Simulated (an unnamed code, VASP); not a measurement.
## Two plane-wave programs on ScAgC4N4

```
Sc Ag C N
1.0
     3.75615   -4.03115    0.00000
     3.75615    4.03115    0.00000
     0.00000    0.00000    7.51230
Sc Ag C N
1 1 4 4
Direct
  0.00000 0.00000 0.00000
  0.50000 0.50000 0.50000
  0.80968 0.80968 0.80968
  0.19032 0.19032 0.19032
  0.80968 0.80968 0.19032
  0.19032 0.19032 0.80968
  0.69955 0.69955 0.69955
  0.30045 0.30045 0.30045
  0.69955 0.69955 0.30045
  0.30045 0.30045 0.69955
```

Alike in both runs: task single point; functional PBE; k mesh 4 × 4 × 2; occupations gaussian, width 0.1 eV; no spin polarisation.

|  | VASP | unnamed code |
| --- | --- | --- |
| version | VASP 6.6.1 | unnamed code |
| potentials or method | VASP PAW PBE potentials, release 64 (Sc_sv, Ag, C, N) | scalar-relativistic, plane waves, PAW |
| plane-wave cutoff (eV) | 520 | 420 |
| valence electrons in the cell | 58 | 66 |

VASP gave:

| Item | Value |
| --- | --- |
| gap on the k mesh at the Fermi level (eV) | 0.05 |
| least direct gap on the mesh (eV) | 0.05 |
| pressure (GPa) | 10.8 |
| traceless stress, the component that is largest in VASP (GPa) | -10.96 |
| rms of the force components (eV/Å) | 1.143 |

Which values does the unnamed code return?

gap on the k mesh at the Fermi level (eV): 0.06; least direct gap on the mesh (eV): 0.06; pressure (GPa): 10.4; traceless stress, the component that is largest in VASP (GPa): -10.52; rms of the force components (eV/Å): 1.309.

Atom by atom the forces differ by 0.195 eV/Å (rms over components). The functional is the same, so the differences come from potentials, cutoffs and numerics. VASP's potentials hold 58 valence electrons a cell and the unnamed code's 66, so a difference there can come from the potentials and not from the codes.

Noted on VASP's run: the standard files for N, O and F lose accuracy on very short bonds.

Cost of the runs:

|  | VASP | unnamed code |
| --- | --- | --- |
| wall time | not given | 8.3 s |
| run on | 1 core | 1 thread |
| processor | Intel Xeon 6975P-C (Granite Rapids) | AMD EPYC 7B13 (Zen 3) |
| launch command | `mpirun -np 1 vasp_std > vasp.out` | `dft run input.yaml --threads 1 --pin off --max-ram 2560MiB --backend cpu --events-out ev --progress --plain --runs-dir out` |

Each run was timed once on a shared host, so it is rough. A time includes anything else that the run computed. The unnamed code was a development build.
